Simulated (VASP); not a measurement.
CsBr: single point with PBE

CsBr:

```
Cs Br
1.0
     4.43277    0.00000    0.00000
     0.00000    4.43277    0.00000
     0.00000    0.00000    4.43277
Cs Br
1 1
Direct
  0.00000 0.00000 0.00000
  0.50000 0.50000 0.50000
```

This cell differs from its parent crystal: volume scaled by 1.03.

```
Program             : VASP 6.6.1
Task                : single point
Functional          : PBE
Potentials or basis : VASP PAW PBE potentials, release 64 (Cs_sv, Br)
Cutoff              : 500 eV
k mesh              : 6 × 6 × 6
Occupations         : gaussian, width 0.02 eV
Spin                : no spin polarisation
```

The pressure is -0.3 GPa. The band gap on the k mesh is 4.14 eV, indirect (least direct gap 4.17 eV).

Levels at points of the mesh, in eV from the valence-band top:
| k point | band 4 | band 5 | band 6 | band 7 | band 8 | band 9 | band 10 | band 11 | band 12 | band 13 |
| --- | --- | --- | --- | --- | --- | --- | --- | --- | --- | --- |
| (0.00, 0.00, 0.00) | -6.58 | -6.58 | -0.03 | -0.03 | -0.03 | 4.14 | 4.98 | 4.98 | 8.78 | 8.78 |
| (0.50, 0.00, 0.00) | -6.51 | -6.51 | -1.14 | -0.17 | -0.17 | 5.87 | 6.81 | 7.20 | 8.30 | 8.47 |
| (0.50, 0.50, 0.00) | -7.02 | -6.46 | -0.56 | -0.56 | 0.00 | 5.18 | 5.41 | 7.10 | 7.10 | 10.33 |
| (0.50, 0.50, 0.50) | -6.90 | -6.90 | -0.97 | -0.97 | -0.97 | 7.85 | 7.85 | 7.85 | 8.68 | 8.68 |

Wall time 8 s on 1 thread of Intel(R) Xeon(R) 6975P-C (Granite Rapids), on a shared host, peak memory 0.18 GiB.

Caveat: spin-orbit coupling is left out, which moves the levels of the heavy elements. A k mesh can miss the band edges.
